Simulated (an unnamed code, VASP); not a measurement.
# SnO: VASP beside the unnamed code

The input INCAR:

```
SYSTEM = SnO
PREC = Accurate
ENCUT = 1000
EDIFF = 1E-6
ISMEAR = 0
SIGMA = 0.05
LREAL = .FALSE.
LASPH = .TRUE.
NELM = 120
ALGO = Normal
ISIF = 2
LWAVE = .FALSE.
LCHARG = .FALSE.
LDIPOL = .TRUE.
IDIPOL = 3
DIPOL = 0.5 0.5 0.256
GGA = PE
IVDW = 12
NBANDS = 28
GGA_COMPAT = .FALSE.
NELMDL = -8
```

File KPOINTS:

```
Automatic mesh
0
G
  7 7 1
  0 0 0
```

The input POSCAR:

```
SnO
1.0
    3.8205591864     -0.0000144263      0.0000000000
    0.0000145052      3.8205591864      0.0000000000
    0.0000000000      0.0000000000     22.2281054423
Sn O
2 2
Direct
    0.7499972411      0.2500027589      0.2024464033
    0.2499972411      0.7500027589      0.3088006191
    0.2499972411      0.2500027589      0.2556235112
    0.7499972411      0.7500027589      0.2556235112
```

Input for the unnamed code:

```yaml
crystal:
  lattice:
    - [3.8205591864, -1.44263e-05, 0.0]
    - [1.45052e-05, 3.8205591864, 0.0]
    - [0.0, 0.0, 22.2281054423]
  atoms:
    - { symbol: Sn, position: [0.7499972411, 0.2500027589, 0.2024464033] }
    - { symbol: O, position: [0.2499972411, 0.2500027589, 0.2556235112] }
    - { symbol: O, position: [0.7499972411, 0.7500027589, 0.2556235112] }
    - { symbol: Sn, position: [0.2499972411, 0.7500027589, 0.3088006191] }
basis:
  ecutwfc: 420
kpoints:
  mp_grid: { grid: [7, 7, 1] }
hamiltonian:
  xc: pbe
  dispersion: d3bj
scf:
  occupations: { method: gaussian, width: 0.05 }
output:
  forces: true
  eigenvalues: true
efield:
  axis: 3
  dipole_correction: true
  ramp_width: 0.04
```

Alike in both runs: task single point; functional PBE; dispersion D3(BJ); k mesh 7 × 7 × 1; occupations gaussian, width 0.05 eV; no spin polarisation.

```csv
,VASP,unnamed code
version,VASP 6.6.1,unnamed code
potentials or method,"VASP PAW PBE potentials, release 64 (Sn_d, O_h)","scalar-relativistic, plane waves, PAW"
plane-wave cutoff (eV),1000,420
valence electrons in the cell,40,40
```

|  | VASP | unnamed code | unnamed code less VASP |
| --- | --- | --- | --- |
| gap on the k mesh at the Fermi level (eV) | 3.06 | 3.07 | +0.008 |
| least direct gap on the mesh (eV) | 3.14 | 3.17 | +0.031 |
| rms of the force components (eV/Å) | 0.032 | 0.000 | -0.0317 |

The unnamed code's warnings: structure snapped to symmetry.

Time and hardware:

- unnamed code: 2.2 s of wall time on 2 threads of an Intel Xeon 6975P-C (Granite Rapids), started by `dft run input.yaml --threads 2 --pin off --max-ram 6144MiB --backend cpu --events-out ev --progress --plain --runs-dir out`.

Each time is that of a single run on a shared host, so it is rough. A time includes anything else that the run computed. The unnamed code was a development build.
